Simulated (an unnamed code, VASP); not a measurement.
## Two plane-wave programs on Ti3Al5

```
CELL_PARAMETERS angstrom
3.88330 0.00000 0.00000
0.00000 3.88330 0.00000
0.00000 0.00000 8.29688
ATOMIC_POSITIONS crystal
Ti 0.00000 0.00000 0.50000
Ti 0.50000 0.50000 0.00000
Ti 0.50000 0.50000 0.50000
Al 0.00000 0.50000 0.25235
Al 0.00000 0.50000 0.74765
Al 0.50000 0.00000 0.25235
Al 0.50000 0.00000 0.74765
Al 0.00000 0.00000 0.00000
```

Alike in both runs: functional PBEsol; k mesh 10 × 10 × 4; occupations gaussian, width 0.1 eV; no spin polarisation.

The unnamed code relaxed the structure, and its values are those at the end. VASP's run is a single point on that final structure, the one shown.

```csv
,VASP,unnamed code
version,VASP 6.6.1,unnamed code
potentials or method,"VASP PAW PBE potentials, release 64 (Ti_sv, Al)","scalar-relativistic, plane waves, PAW"
plane-wave cutoff (eV),520,420
valence electrons in the cell,51,51
```

```tsv
	VASP	unnamed code	unnamed code less VASP
gap on the k mesh at the Fermi level (eV)	none	none	-
pressure (GPa)	0.0	0.0	-0.07
```

VASP's potentials were made for PBE, not for PBEsol. A gap of «none» marks a metal or a gap that the smearing closes.

Run times:

|  | unnamed code | VASP |
| --- | --- | --- |
| wall time | 6.4 s | not given |
| run on | 4 threads | 1 core |
| processor | AMD EPYC 9R45 (Zen 5) | Intel Xeon Platinum 8259CL (Skylake/Cascade Lake) |
| launch command | `dft run input.yaml --threads 4 --pin off --max-ram 12288MiB --backend cpu --events-out ev --progress --plain --runs-dir out` | `mpirun -np 1 vasp_std > vasp.out` |

Each time is that of a single run on a shared host, so it is rough. The unnamed code's time covers its whole relaxation, of 4 steps. The unnamed code was a development build.
